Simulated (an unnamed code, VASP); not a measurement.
## Two plane-wave programs on Rb

```
CELL_PARAMETERS angstrom
-2.80600 2.96384 2.96384
2.80600 -2.64816 2.64816
2.80600 2.64816 -2.64816
ATOMIC_POSITIONS crystal
Rb 0.00000 0.00000 0.00000
```

Change from the starting cell: strain +0.1125 x Voigt [0, 0, 0, 1, 0, 0], atoms carried along.

Alike in both runs: task single point; functional LDA; k mesh 12 × 12 × 12; occupations gaussian, width 0.15 eV; no spin polarisation.

|  | VASP | unnamed code |
| --- | --- | --- |
| version | VASP 6.6.1 | unnamed code |
| potentials or method | VASP PAW LDA potentials, release 64 (Rb_sv) | scalar-relativistic, plane waves, PAW |
| plane-wave cutoff (eV) | 520 | 420 |
| valence electrons in the cell | 9 | 9 |

|  | VASP | unnamed code | unnamed code less VASP |
| --- | --- | --- | --- |
| gap on the k mesh at the Fermi level (eV) | none | none | - |
| pressure (GPa) | -0.3 | -0.3 | 0.00 |
| traceless stress, the component that is largest in VASP (GPa) | -0.19 | -0.19 | +0.001 |

LDA's correlation is that of Perdew and Zunger in VASP and of Perdew and Wang (1992) in the unnamed code. A gap of «none» marks a metal or a gap that the smearing closes.

Run times:

|  | VASP | unnamed code |
| --- | --- | --- |
| wall time | not given | 12 s |
| run on | 1 core | 1 thread |
| processor | Intel Xeon 6975P-C (Granite Rapids) | not recorded |
| launch command | `mpirun -np 1 vasp_std > vasp.out` | `dft run input.yaml --threads 1 --pin off --max-ram 1228MiB --backend cpu --events-out ev --progress --plain --runs-dir out` |

Each run was timed once on a shared host, so it is rough. A run may also have computed things that aren't shown. The unnamed code was a development build. These times show the scale of the cost.
